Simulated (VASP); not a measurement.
# K in VASP: further runs

Runs on K. Level: PBEsol. Tasks: single point.

Program: VASP 6.6.1. These are calculated values, not measurements. Logs are shortened: lines on timing, memory, paths and dates and some standing lists are left out, and cuts for length are marked.

## 1. The cell of the first run

The typed cell holds 1 atom: a = 4.259 Å, b = 4.194 Å, c = 4.194 Å, α = 89.90°, β = 90.03°, γ = 90.11°.

## 2. Single point, PBEsol (the cell strained at random)

File INCAR:

```
SYSTEM = K
ALGO = Fast ; EDIFF = 1E-6
ENCUT = 520 ; GGA = PS
ISIF = 2 ; ISMEAR = 0
LASPH = .TRUE. ; LCHARG = .FALSE.
LREAL = .FALSE. ; LWAVE = .FALSE.
NBANDS = 10 ; NELM = 100
PREC = Accurate ; SIGMA = 0.1
```

File KPOINTS:

```
k-points
0
G
  10 10 10
  0 0 0
```

File POSCAR:

```
K
1.0
    4.2589297381     -0.0039656043     -0.0012069231
   -0.0039656043      4.1941438326      0.0035345604
   -0.0012069231      0.0035345604      4.1944455633
K
1
Direct
    0.0000000000      0.0000000000      0.0000000000
```

Potentials or basis: VASP PAW PBE potentials, release 64 (K_sv).

On the command line:

```
> cat potpaw_PBE.64/K_sv/POTCAR > POTCAR
> mpirun -np 1 vasp_std > vasp.out
```

OUTCAR:

```text
SYSTEM = K
   EDIFF = 1E-6
   ENCUT = 520
   GGA = PS
   ISIF = 2
   ISMEAR = 0
   LASPH = .TRUE.
   LREAL = .FALSE.
   NELM = 100
   PREC = Accurate

 ion  position               nearest neighbor table
   1  0.000  0.000  0.000-

  LATTYP: Found a triclinic cell.
 ALAT       =     4.1941471967
 B/A-ratio  =     1.0154464199
 C/A-ratio  =     1.0000715353
 COS(alpha) =     0.0005719138
 COS(beta)  =     0.0016856835
 COS(gamma) =     0.0018768732

  Lattice vectors:

 A1 = (  -0.0039656043,   4.1941438326,   0.0035345604)
 A2 = (  -4.2589297381,   0.0039656043,   0.0012069231)
 A3 = (  -0.0012069231,   0.0035345604,   4.1944455633)

Analysis of symmetry for initial positions (statically):
=====================================================================
 Subroutine PRICEL returns:
 Original cell was already a primitive cell.

 Routine SETGRP: Setting up the symmetry group for a
 triclinic supercell.

 Subroutine GETGRP returns: Found  2 space group operations
 (whereof  2 operations were pure point group operations)
 out of a pool of  2 trial point group operations.

The static configuration has the point symmetry S_2 .

Analysis of symmetry for dynamics (positions and initial velocities):
=====================================================================
 Subroutine PRICEL returns:
 Original cell was already a primitive cell.

 Routine SETGRP: Setting up the symmetry group for a
 triclinic supercell.

 Subroutine GETGRP returns: Found  2 space group operations
 (whereof  2 operations were pure point group operations)
 out of a pool of  2 trial point group operations.

The dynamic configuration has the point symmetry S_2 .

 Subroutine INISYM returns: Found  2 space group operations
 (whereof  2 operations are pure point group operations),
 and found     1 'primitive' translations

----------------------------------------------------------------------------------------

                                     Primitive cell

  volume of cell :      74.9234

  direct lattice vectors                    reciprocal lattice vectors
     4.258929738 -0.003965604 -0.001206923     0.234801000  0.000221950  0.000067375
    -0.003965604  4.194143833  0.003534560     0.000221950  0.238428063 -0.000200854
    -0.001206923  0.003534560  4.194445563     0.000067375 -0.000200854  0.238410721

  length of vectors
     4.258931755  4.194147197  4.194447226     0.234801115  0.238428251  0.238410815

[... 83 lines left out ...]
   NFREE  =      0    steps in history (QN), initial steepest desc. (CG)
   ISIF   =      2    stress and relaxation
   ISYM   =      2    0-nonsym 1-usesym 2-fastsym
   POTIM  = 0.5000    time-step for ionic-motion
   TEBEG  =    0.0;   TEEND  =   0.0 temperature during run
   PSTRESS=    0.0 pullay stress
   NELECT =       9.0000    total number of electrons
   NUPDOWN=      -1.0000    fix difference up-down
   EMIN   =  10.00;   EMAX   =-10.00  energy-range for DOS
   EFERMI =   0.00;   METHOD = LEGACY
   ISMEAR =     0;   SIGMA  =   0.10  broadening in eV -4-tet -1-fermi 0-gaus
   EFERMI_NEDOS =   21; number of points for ismear=-14 and -15
   IALGO  =     68    algorithm
   IMIX   =      4    mixing-type and parameters
     AMIX     =   0.40;   BMIX     =  1.00
     AMIX_MAG =   1.60;   BMIX_MAG =  1.00
  volume/ion in A,a.u.               =      74.92       505.61
  Fermi-wavevector in a.u.,A,eV,Ry     =   0.807761  1.526448  8.877510  0.652479
  Thomas-Fermi vector in A             =   1.916441
   LORBIT       =      0    0 simple, 1 ext, 2 COOP (PROOUT), +10 PAW based schemes
   GGA     = PS    functional components
   LHFCALC =     F    Hartree Fock is set to
   AEXX    =    0.0000 exact exchange contribution
   IVDW    =     0    specifies the selected vdW correction
   LEPSILON=     F    determine dielectric tensor
   LRPA    =     F    only Hartree local field effects (RPA)
 non-spin polarized calculation
 RMM-DIIS sequential band-by-band and
 Gauss-broadening in eV      SIGMA  =   0.10
  energy-cutoff  :      520.00
  volume of cell :       74.92
 maximum number of plane-waves:      2038
   NGX = 15   NGY = 15   NGZ = 15

 number of electron       8.9999998 magnetization

 Free energy of the ion-electron system (eV)
  ---------------------------------------------------
  ext. energy  EPLUGINS =         0.00000000
  ---------------------------------------------------
  free energy    TOTEN  =        -1.02753580 eV

  energy without entropy =       -1.02330879  energy(sigma->0) =       -1.02542230

 E-fermi :  -0.1379     XC(G=0):  -5.6449

 val. band max:       -0.1389485383   @ k =  -0.4000   0.3000   0.0000
 cond. band min:      -0.1366699774   @ k =  -0.4000   0.0000   0.3000
 fundamental gap:      0.0022785609
 Fermi energy:        -0.1379443695

 k-point     1 :       0.0000    0.0000    0.0000
  band No.  band energies     occupation
      1     -32.3578      2.00000
      2     -15.8549      2.00000
      3     -15.8508      2.00000
      4     -15.8508      2.00000
      5      -2.3202      2.00000
      6       2.6931      0.00000
      7       2.7340      0.00000
      8       6.1531      0.00000
      9       6.2334      0.00000
     10       6.3325      0.00000
[... 287 lines left out ...]
 k-point    24 :      -0.3000    0.2000    0.0000
  band No.  band energies     occupation
      1     -32.3525      2.00000
      2     -15.9136      2.00000
      3     -15.8830      2.00000
      4     -15.8424      2.00000
      5      -1.1270      2.00000
      6       1.7787      0.00000
      7       2.7983      0.00000
      8       4.0825      0.00000
      9       5.0088      0.00000
     10       5.6504      0.00000

 [... further k-points ...]

------------------------ aborting loop because EDIFF is reached ----------------------------------------

  FORCE on cell =-STRESS in cart. coord.  units (eV):
  Direction    XX          YY          ZZ          XY          YZ          ZX
  --------------------------------------------------------------------------------------
  -------------------------------------------------------------------------------------
  Total       -0.0255199      0.0358467      0.0355047     -0.0015350      0.0012009     -0.0004675
  in kB       -0.5457226      0.7665521      0.7592400     -0.0328251      0.0256802     -0.0099973
  external PRESSURE =       0.3266898 kB  Pullay stress =       0.0000000 kB

 VOLUME and BASIS-vectors are now :
 -----------------------------------------------------------------------------
  energy-cutoff  :      520.00
  volume of cell :       74.92
      direct lattice vectors                 reciprocal lattice vectors
     4.258929738 -0.003965604 -0.001206923     0.234801000  0.000221950  0.000067375
    -0.003965604  4.194143833  0.003534560     0.000221950  0.238428063 -0.000200854
    -0.001206923  0.003534560  4.194445563     0.000067375 -0.000200854  0.238410721

 POSITION                                       TOTAL-FORCE (eV/Angst)
 -----------------------------------------------------------------------------------
      0.00000      0.00000      0.00000        -0.000000     -0.000000      0.000000
 -----------------------------------------------------------------------------------
    total drift:                                0.000000      0.000000      0.000000

  FREE ENERGIE OF THE ION-ELECTRON SYSTEM (eV)
  ---------------------------------------------------
  free  energy   TOTEN  =        -1.0275358005 eV

  energy  without entropy=       -1.0233087932  energy(sigma->0) =       -1.02542230
```

OSZICAR:

```text
N       E                     dE             d eps       ncg     rms          rms(c)
DAV:   1     0.462309602500E+02    0.46231E+02   -0.35621E+03 10088   0.685E+02
DAV:   2     0.655227809906E+00   -0.45576E+02   -0.44828E+02 10770   0.190E+02
DAV:   3    -0.966586316591E+00   -0.16218E+01   -0.16163E+01 15492   0.288E+01
DAV:   4    -0.103106997579E+01   -0.64484E-01   -0.64243E-01 13868   0.475E+00
DAV:   5    -0.103258533240E+01   -0.15154E-02   -0.15148E-02 15098   0.537E-01    0.185E+00
RMM:   6    -0.102911369058E+01    0.34716E-02   -0.29824E-03 13872   0.401E-01    0.124E+00
RMM:   7    -0.102747998231E+01    0.16337E-02   -0.73744E-03 14195   0.526E-01    0.107E-01
RMM:   8    -0.102749932092E+01   -0.19339E-04   -0.13211E-03 15167   0.337E-01    0.461E-02
RMM:   9    -0.102753260906E+01   -0.33288E-04   -0.22983E-04 16211   0.964E-02    0.268E-02
RMM:  10    -0.102753300752E+01   -0.39845E-06   -0.84827E-05 16362   0.594E-02    0.101E-02
RMM:  11    -0.102753493253E+01   -0.19250E-05   -0.16318E-05 17221   0.220E-02    0.104E-02
RMM:  12    -0.102753580049E+01   -0.86796E-06   -0.55535E-06 15349   0.125E-02
   1 F= -.10275358E+01 E0= -.10254223E+01  d E =-.422701E-02
```

stdout:

```text
POSCAR found type information on POSCAR K
 POSCAR found :  1 types and       1 ions
 scaLAPACK will be used
 -----------------------------------------------------------------------------
|                                                                             |
|                                                                             |
|     You enforced a specific xc type in the INCAR file but a different       |
|     I HOPE YOU KNOW WHAT YOU ARE DOING!                                     |
|                                                                             |
 -----------------------------------------------------------------------------

 LDA part: xc-table for (Slater+PW92), standard interpolation
 POSCAR, INCAR and KPOINTS ok, starting setup
 FFT: planning ... GRIDC
 FFT: planning ... GRID_SOFT
 FFT: planning ... GRID
 WAVECAR not read
 entering main loop
WARNING in EDDRMM: call to ZHEGV failed, returncode =   6  3      7
WARNING in EDDRMM: call to ZHEGV failed, returncode =   6  3     10
```

It took 2.4 min on 1 thread of Intel Xeon Platinum 8375C at 2.90GHz (Ice Lake), shared host; peak memory 0.45 GiB.

What came out:

- Free energy: -1.0275 eV
- Pressure: 0.0 GPa

Stress tensor (GPa, compression positive):
```
-0.05  0.00  0.00
 0.00  0.08  0.00
 0.00  0.00  0.08
```

Caveat: the cell differs from its parent crystal (the cell strained at random); the PAW data sets were made with another functional, which shifts forces and pressure a little.

## 3. Single point, PBEsol (strained)

File INCAR:

```
  PREC = Accurate
  ENCUT = 520
  EDIFF = 1E-6
  ISMEAR = 0
  SIGMA = 0.1
  LREAL = F
  LASPH = T
  NELM = 80
  ALGO = Normal
  ISIF = 2
  LWAVE = F
  LCHARG = F
  GGA = PS
  NBANDS = 10
```

File KPOINTS:

```
Automatic mesh
0
Gamma
  10 10 10
```

File POSCAR:

```
K
1.0
    4.2550503426      0.0000000000      0.0000000000
    0.0000000000      4.2550503426      0.0000000000
    0.0000000000      0.0000000000      4.2550503426
K
1
Direct
    0.0000000000      0.0000000000      0.0000000000
```

Potentials or basis: VASP PAW PBE potentials, release 64 (K_sv).

On the command line:

```
> cat potpaw_PBE.64/K_sv/POTCAR > POTCAR
> mpirun -np 1 vasp_std > vasp.out
```

Run time: 17 s. Hardware: 1 thread of AMD EPYC 7R43 (Zen 3), shared host; peak memory 0.15 GiB.

Results (log left out):

* Free energy: -1.0279 eV
* Pressure: -0.1 GPa

Levels at points of the mesh, in eV from the Fermi level:
| k point | band 2 | band 3 | band 4 | band 5 | band 6 | band 7 |
| --- | --- | --- | --- | --- | --- | --- |
| (0.00, 0.00, 0.00) | -15.73 | -15.73 | -15.73 | -2.14 | 2.85 | 2.85 |
| (0.50, 0.00, 0.00) | -15.82 | -15.72 | -15.72 | -0.08 | 0.14 | 3.47 |
| (0.50, 0.50, 0.00) | -15.81 | -15.81 | -15.71 | 1.08 | 2.08 | 2.16 |
| (0.50, 0.50, 0.50) | -15.80 | -15.80 | -15.80 | 2.25 | 2.25 | 2.25 |

Caveat: the cell differs from its parent crystal (strained); the PAW data sets were made with another functional, which shifts forces and pressure a little.

## 4. Single point, PBEsol (strained)

File INCAR:

```
SYSTEM = K
PREC = Accurate
ENCUT = 520
EDIFF = 1E-6
ISMEAR = 0
SIGMA = 0.1
LREAL = .False.
LASPH = .True.
NELM = 60
ALGO = Normal
ISIF = 2
LWAVE = .False.
LCHARG = .False.
GGA = PS
NBANDS = 10
```

File KPOINTS:

```
regular mesh
0
Gamma
  10 10 10
  0 0 0
```

File POSCAR:

```
K
1.0
    4.3068618252      0.0000000000      0.0000000000
    0.0000000000      4.3068618252      0.0000000000
    0.0000000000      0.0000000000      4.3068618252
K
1
Direct
    0.0000000000      0.0000000000      0.0000000000
```

On the command line:

```
> cat potpaw_PBE.64/K_sv/POTCAR > POTCAR
> mpirun -np 1 vasp_std > vasp.out
```

It took 17 s on 1 thread of AMD EPYC 7R43 (Zen 3), shared host; peak memory 0.16 GiB.

It converged, with:

```
Free energy : -1.0263 eV
Pressure    : -0.1 GPa
```

Levels at points of the mesh, in eV from the Fermi level:
| k point | band 1 | band 2 | band 3 | band 4 | band 5 | band 6 | band 7 | band 8 |
| --- | --- | --- | --- | --- | --- | --- | --- | --- |
| (0.00, 0.00, 0.00) | -32.24 | -15.74 | -15.74 | -15.74 | -2.09 | 2.85 | 2.85 | 6.13 |
| (0.50, 0.00, 0.00) | -32.24 | -15.83 | -15.74 | -15.74 | -0.09 | 0.14 | 3.45 | 4.62 |
| (0.50, 0.50, 0.00) | -32.23 | -15.82 | -15.82 | -15.73 | 1.11 | 2.02 | 2.10 | 2.10 |
| (0.50, 0.50, 0.50) | -32.23 | -15.81 | -15.81 | -15.81 | 2.26 | 2.26 | 2.26 | 4.22 |

Caveat: the cell differs from its parent crystal (strained); the PAW data sets were made with another functional, which shifts forces and pressure a little.

## 5. Overview

```tsv
cell	gap on the mesh (eV)	pressure (GPa)
a = 4.259, b = 4.194, c = 4.194 Å, angles 89.9, 90.0, 90.1°, 1 atom	none	0.0
a = 4.255 Å, 1 atom	none	-0.1
a = 4.307 Å, 1 atom	none	-0.1
```

Alike in all rows: task single point; level PBEsol; potentials or basis VASP PAW PBE potentials, release 64 (K_sv); no spin polarisation; k mesh 10 × 10 × 10; cutoff (eV) 520; smearing gaussian 0.1 eV.

Caveats: the PAW data sets were made with another functional, which shifts forces and pressure a little.

Absolute energies hang on the potentials; compare differences alone.
